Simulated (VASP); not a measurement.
Sc, 2 atoms in the cell. Symmetry: P6_3/mmc, No. 194, hexagonal system. The conventional cell has a = 3.309 Å, b = 3.309 Å, c = 5.273 Å, α = 90.00°, β = 90.00°, γ = 120.00°. Within 4.3 Å of Sc (site symmetry -6m2) lie 12 Sc at 3.26 to 3.31 Å. 

```yaml
Program: VASP 6.6.1
Task: single point
Functional: PBEsol
Dispersion: D4
Potentials_or_basis: VASP PAW PBE potentials, release 64 (Sc_sv)
Cutoff: 520 eV
k_mesh: 9 × 9 × 5
Occupations: methfessel-paxton, width 0.1 eV
Spin: no spin polarisation
Dipole_correction: no
k_mesh_for_the_DOS: 14 × 14 × 8
Occupations_for_the_DOS: tetrahedron
Further_INCAR_settings: ALGO = Normal; EDIFF = 1e-06
```

Potentials or basis: VASP PAW PBE potentials, release 64 (Sc_sv).

Launch:

```bash
$ cat potpaw_PBE.64/Sc_sv/POTCAR > POTCAR
$ cp INCAR.step1 INCAR
$ cp KPOINTS.step1 KPOINTS
$ mpirun -np 1 vasp_std > vasp.out
$ cp INCAR.step2 INCAR
$ cp KPOINTS.step2 KPOINTS
$ mpirun -np 1 vasp_std > vasp.out
```

Hardware: 1 thread of Intel(R) Xeon(R) Platinum 8559C (Emerald Rapids), on a shared host.

Problem. How long does it take, and how much memory?

Solution. It took 59 s on 1 thread of Intel(R) Xeon(R) Platinum 8559C (Emerald Rapids), on a shared host, peak memory 0.21 GiB. Counts: k points 120.
